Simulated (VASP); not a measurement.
Write the native input for VASP 6.6.1 that does the following.

```yaml
Task: single point
Functional: PBEsol
Dispersion: D3(BJ)
Potentials_or_basis: VASP PAW PBE potentials, release 64 (Zr_sv, S, W_sv)
Cutoff: 400 eV
k_mesh: 12 × 12 × 1
Occupations: methfessel-paxton, width 0.1 eV
Spin: no spin polarisation
Dipole_correction: yes
Further_INCAR_settings: ALGO = Normal; EDIFF = 1e-06; NBANDS = 40; NELMDL = -8
```

The structure of Zr3WS2 (an interface model) lies in POSCAR:

```
Zr3WS2
1.0
    3.1238467834      0.0000000000      0.0000000000
   -1.5619233917      2.7053306720      0.0000000000
    0.0000000000      0.0000000000     25.0698154913
Zr S W
3 2 1
Direct
    0.3333333333      0.6666666667      0.2792202441
    0.6666666667      0.3333333333      0.3755672195
    0.3333333333      0.6666666667      0.4778845312
    0.6666666667      0.3333333333      0.5495858678
    0.6666666667      0.3333333333      0.6782877434
    0.3333333333      0.6666666667      0.6162503234
```

These files were run (other wordings do the same):

INCAR

```
SYSTEM = Zr3WS2
ALGO = Normal ; DIPOL = 0.5 0.5 0.496
EDIFF = 1E-6 ; ENCUT = 400
GGA = PS ; GGA_COMPAT = .False.
IDIPOL = 3 ; ISIF = 2
ISMEAR = 1 ; IVDW = 12
LASPH = .True. ; LCHARG = .False.
LDIPOL = .True. ; LREAL = .False.
LWAVE = .False. ; NBANDS = 40
NELM = 120 ; NELMDL = -8
PREC = Accurate ; SIGMA = 0.1
```

KPOINTS

```
k-points
0
Gamma
  12 12 1
  0 0 0
```

Potentials or basis: VASP PAW PBE potentials, release 64 (Zr_sv, S, W_sv).

Run with:

```bash
$ cat potpaw_PBE.64/Zr_sv/POTCAR potpaw_PBE.64/S/POTCAR potpaw_PBE.64/W_sv/POTCAR > POTCAR
$ mpirun -np 1 vasp_std > vasp.out
```

Results of the run:

The largest force is 0.031 eV/Å. The band gap on the k mesh is zero (bands 31 and 32 overlap by 0.91 eV). The dispersion energy per atom is -0.446 eV.

Caveat: the PAW data sets were made with another functional, which shifts forces and pressure a little; spin-orbit coupling is left out, which moves the levels of the heavy elements.

Wall time 4.5 min on 1 thread of Intel Xeon 8481C, with other jobs on the host, peak memory 0.31 GiB.
